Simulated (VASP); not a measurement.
Wanted: the native input for a VASP 6.6.1 run.

| Quantity | Value |
| --- | --- |
| Task | relaxation of cell and atoms |
| Functional | PBE |
| Dispersion | D4 |
| Potentials or basis | VASP PAW PBE potentials, release 64 (Ba_sv, N, Sb) |
| Cutoff | 600 eV |
| k mesh | 4 × 4 × 4 |
| Occupations | gaussian, width 0.1184 eV |
| Spin | no spin polarisation |
| Dipole correction | no |
| Further INCAR settings | ALGO = Normal; EDIFF = 1e-07; ISYM = 0; IBRION = 2; EDIFFG = -0.01; NSW = 60; ISIF = 3 |

The structure of Ba4Sb2N lies in POSCAR:

```
Ba4Sb2N
1.0
    0.0000000000      5.1531250000      0.0000000000
    5.1531250000      0.0000000000      0.0000000000
    2.5765620000      2.5765620000     -9.0381130000
Ba N Sb
4 1 2
Direct
    0.3275100000      0.3275100000      0.3449800000
    0.6724900000      0.6724900000      0.6550200000
    0.5000000000      0.0000000000      0.0000000000
    0.0000000000      0.5000000000      0.0000000000
    0.5000000000      0.5000000000      0.0000000000
    0.1368000000      0.1368000000      0.7264000000
    0.8632000000      0.8632000000      0.2736000000
```

One way to write it, as run:

INCAR

```
PREC = Accurate ; ENCUT = 600
EDIFF = 1E-7 ; ISMEAR = 0
SIGMA = 0.1184 ; LREAL = False
LASPH = True ; NELM = 120
ALGO = Normal ; ISIF = 3
LWAVE = False ; LCHARG = False
GGA = PE ; IVDW = 13
IBRION = 2 ; NSW = 60
EDIFFG = -0.01 ; ISYM = 0
GGA_COMPAT = False ; NELMIN = 4
```

KPOINTS

```
regular mesh
0
Gamma
  4 4 4
```

Potentials or basis: VASP PAW PBE potentials, release 64 (Ba_sv, N, Sb).

The run is started by

```console
$ cat potpaw_PBE.64/Ba_sv/POTCAR potpaw_PBE.64/N/POTCAR potpaw_PBE.64/Sb/POTCAR > POTCAR
$ mpirun -np 1 vasp_std > vasp.out
```

Results of the run:

The relaxed volume is 36.45 Å³/atom, the relaxed cell is a = 5.279 Å, b = 5.279 Å, c = 9.887 Å, α = 74.52°, β = 74.52°, γ = 90.00° and the space group after relaxing (to 0.1 Å) is I4/mmm (No. 139). The energy gained by relaxing is 18.5 meV/atom and the ionic steps are 10. The pressure after relaxing is 0.0 GPa. The largest force after relaxing is 0.006 eV/Å, the band gap on the k mesh is zero (an odd number of electrons rules out a gap without spin polarisation) and the dispersion energy per atom is -0.241 eV.

Caveat: spin-orbit coupling is left out, which moves the levels of the heavy elements; an odd number of electrons without spin polarisation forces a metal; a magnetic or distorted state may lie lower.

Wall time 33 min on 1 thread of Oxide Virtual Turin-like Processor (shared host), peak memory 0.59 GiB.
